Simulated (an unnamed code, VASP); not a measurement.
**Ir: VASP beside the unnamed code**

File INCAR:

```
PREC = Accurate
ENCUT = 500
EDIFF = 1E-6
ISMEAR = 0
SIGMA = 0.15
LREAL = False
LASPH = True
NELM = 120
ALGO = Normal
ISIF = 2
LWAVE = False
LCHARG = False
GGA = PE
NBANDS = 16
GGA_COMPAT = False
```

Contents of KPOINTS:

```
Automatic mesh
0
Gamma
  12 12 8
```

Contents of POSCAR:

```
Ir
1.0
    2.7576401357     -0.0070894571     -0.0268419873
   -1.3849597178      2.4128247988      0.0060639188
   -0.0434974853     -0.0137665154      4.4449879172
Ir
2
Direct
    0.6742345053      0.3311476347      0.7543184500
    0.3257654947      0.6688523653      0.2456815500
```

Input for the unnamed code:

```yaml
crystal:
  lattice:
    - [2.7576401357, -0.0070894571, -0.0268419873]
    - [-1.3849597178, 2.4128247988, 0.0060639188]
    - [-0.0434974853, -0.0137665154, 4.4449879172]
  atoms:
    - { symbol: Ir, position: [0.6742345053, 0.3311476347, 0.75431845] }
    - { symbol: Ir, position: [0.3257654947, 0.6688523653, 0.24568155] }
basis:
  ecutwfc: 420
kpoints:
  mp_grid: { grid: [12, 12, 8] }
hamiltonian:
  xc: pbe
scf:
  occupations: { method: gaussian, width: 0.15 }
output:
  forces: true
  stress: true
  eigenvalues: true
```

Change from the starting cell: all atoms moved at random, sigma 0.05 Å a component, cell strained at random, sigma 0.01.

Alike in both runs: task single point; functional PBE; k mesh 12 × 12 × 8; occupations gaussian, width 0.15 eV; no spin polarisation.

```csv
,VASP,unnamed code
version,VASP 6.6.1,unnamed code
potentials or method,"VASP PAW PBE potentials, release 64 (Ir)","scalar-relativistic, plane waves, PAW"
plane-wave cutoff (eV),500,420
valence electrons in the cell,18,34
```

VASP gave:

| Quantity | Value |
| --- | --- |
| gap on the k mesh at the Fermi level (eV) | none |
| pressure (GPa) | -3.5 |
| traceless stress, the component that is largest in VASP (GPa) | -3.14 |
| rms of the force components (eV/Å) | 0.357 |

Q: Which values does the unnamed code return?

A: gap on the k mesh at the Fermi level (eV): none; pressure (GPa): -3.9; traceless stress, the component that is largest in VASP (GPa): -3.14; rms of the force components (eV/Å): 0.355.

Atom by atom the forces differ by 0.003 eV/Å (rms over components). A gap of «none» marks a metal or a gap that the smearing closes. With one functional, cell and mesh, what is left measures potentials, basis and numerics. VASP's potentials hold 18 valence electrons a cell and the unnamed code's 34, so a difference there can come from the potentials and not from the codes.

Neither program's run includes spin-orbit coupling.

Run times:

- unnamed code: 17 s of wall time on 1 thread of an Arm Neoverse V1, started by `dft run input.yaml --threads 1 --pin off --max-ram 2560MiB --backend cpu --events-out ev --progress --plain --runs-dir out`.

Each run was timed once on a shared host, so it is rough. A run may also have computed things that aren't shown. The unnamed code was a development build. These times show the scale of the cost.
